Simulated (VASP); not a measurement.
Set up this calculation in VASP 6.6.1, as the native input.

```
Task                   : single point
Functional             : PBE
Dispersion             : D3(BJ)
Potentials or basis    : VASP PAW PBE potentials, release 64 (Ga_d, Sb, H)
Cutoff                 : 400 eV
k mesh                 : 9 × 9 × 1
Occupations            : gaussian, width 0.05 eV
Spin                   : no spin polarisation
Dipole correction      : yes
Further INCAR settings : ALGO = Normal; EDIFF = 1e-06; NBANDS = 18; NELMDL = -8
```

The structure of GaSbH2 lies in POSCAR:

```
GaSbH2
1.0
    4.2621300000      0.0000000000      0.0000000000
   -2.1310650000      3.6911128500      0.0000000000
    0.0000000000      0.0000000000     24.0999999560
Ga Sb H
1 1 2
Direct
    0.3333333300      0.6666666700      0.5215767619
    0.6666666700      0.3333333300      0.4854771821
    0.3333333300      0.6666666700      0.5850622399
    0.6666666700      0.3333333300      0.4149377601
```

One way to write it, as run:

INCAR

```
PREC = Accurate
ENCUT = 400
EDIFF = 1E-6
ISMEAR = 0
SIGMA = 0.05
LREAL = False
LASPH = True
NELM = 120
ALGO = Normal
ISIF = 2
LWAVE = False
LCHARG = False
LDIPOL = True
IDIPOL = 3
DIPOL = 0.5 0.5 0.502
GGA = PE
IVDW = 12
NBANDS = 18
GGA_COMPAT = False
NELMDL = -8
```

KPOINTS

```
Automatic mesh
0
Gamma
  9 9 1
```

Potentials or basis: VASP PAW PBE potentials, release 64 (Ga_d, Sb, H).

Command:

```bash
$ cat potpaw_PBE.64/Ga_d/POTCAR potpaw_PBE.64/Sb/POTCAR potpaw_PBE.64/H/POTCAR > POTCAR
$ mpirun -np 1 vasp_std > vasp.out
```

Results of the run:

```yaml
Largest_force: 0.424 eV/Å
Band_gap_on_the_k_mesh: 1.55 eV
Dispersion_energy_per_atom: -0.098 eV
```

Caveat: spin-orbit coupling is left out, which moves the levels of the heavy elements.

Wall time 100 s on 1 thread of Intel(R) Xeon(R) Platinum 8259CL CPU @ 2.50GHz (Skylake/Cascade Lake), with other jobs on the host, peak memory 0.37 GiB.
